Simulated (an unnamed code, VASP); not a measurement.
**Nb: VASP beside the unnamed code**

```xyz
4
Lattice="2.8391 0.0000 0.0000 -1.4196 2.4588 0.0000 0.0000 0.0000 10.4689" Properties=species:S:1:pos:R:3 pbc="T T T"
Nb    0.0000    1.6392    3.9655
Nb    1.4196    0.8196    9.1999
Nb    1.4196    0.8196    6.5035
Nb    0.0000    1.6392    1.2690
```

Alike in both runs: functional PBEsol; k mesh 6 × 6 × 4; occupations gaussian, width 0.1 eV; no spin polarisation.

The unnamed code relaxed the structure, and its values are those at the end. VASP's run is a single point on that final structure, the one shown.

|  | VASP | unnamed code |
| --- | --- | --- |
| version | VASP 6.6.1 | unnamed code |
| potentials or method | VASP PAW PBE potentials, release 64 (Nb_sv) | scalar-relativistic, plane waves, PAW |
| plane-wave cutoff (eV) | 520 | 420 |
| valence electrons in the cell | 52 | 52 |

|  | VASP | unnamed code | unnamed code less VASP |
| --- | --- | --- | --- |
| gap on the k mesh at the Fermi level (eV) | none | none | - |
| pressure (GPa) | -0.1 | 0.2 | +0.27 |
| rms of the force components (eV/Å) | 0.008 | 0.002 | -0.0060 |

VASP's potentials were made for PBE, not for PBEsol. A gap of «none» marks a metal or a gap that the smearing closes.

The k mesh is coarse, so the values compare programs but aren't converged.
